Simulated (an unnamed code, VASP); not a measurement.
**Two plane-wave programs on NiO2**

```
Ni O
1.0
     2.79878    0.00000    0.00000
    -1.39939    2.42382    0.00000
     0.00000    0.00000    4.61827
Ni O
1 2
Direct
  0.00000 0.00000 0.50000
  0.66667 0.33333 0.70604
  0.33333 0.66667 0.29396
```

Alike in both runs: task relaxation of cell and atoms; functional r2SCAN; k mesh 6 × 6 × 4; occupations gaussian, width 0.1 eV; no spin polarisation.

|  | VASP | unnamed code |
| --- | --- | --- |
| version | VASP 6.6.1 | unnamed code |
| potentials or method | VASP PAW PBE potentials, release 64 (Ni_sv_GW, O) | scalar-relativistic, plane waves, PAW |
| plane-wave cutoff (eV) | 770 | 500 |
| valence electrons in the cell | 30 | 30 |

The unnamed code gave:

| Item | Value |
| --- | --- |
| gap on the k mesh at the Fermi level, each at its own relaxed structure (eV) | 1.57 |
| relaxed volume (Å³/atom) | 10.26 |
| relaxed length of the cell vector where the two differ most in proportion (Å) | 4.613 |

Task: Which values does VASP return?

Result: gap on the k mesh at the Fermi level, each at its own relaxed structure (eV): 1.53; relaxed volume (Å³/atom): 10.25; relaxed length of the cell vector where the two differ most in proportion (Å): 4.594.

VASP's potentials were made for PBE, not for r2SCAN.

The k mesh is coarse, so the values compare programs but aren't converged.

Time and hardware:

|  | VASP | unnamed code |
| --- | --- | --- |
| wall time | not given | 23 s |
| run on | 1 core | 1 thread |
| processor | AMD EPYC 7R43 (Zen 3) | Arm Neoverse N1 |
| launch command | `mpirun -np 1 vasp_std > vasp.out` | `dft run input.yaml --threads 1 --pin off --max-ram 2560MiB --backend cpu --events-out ev --progress --plain --runs-dir out` |

Each run was timed once on a host shared with other jobs, which can slow it. The unnamed code's time covers its whole relaxation, of 4 steps. The unnamed code was a development build.
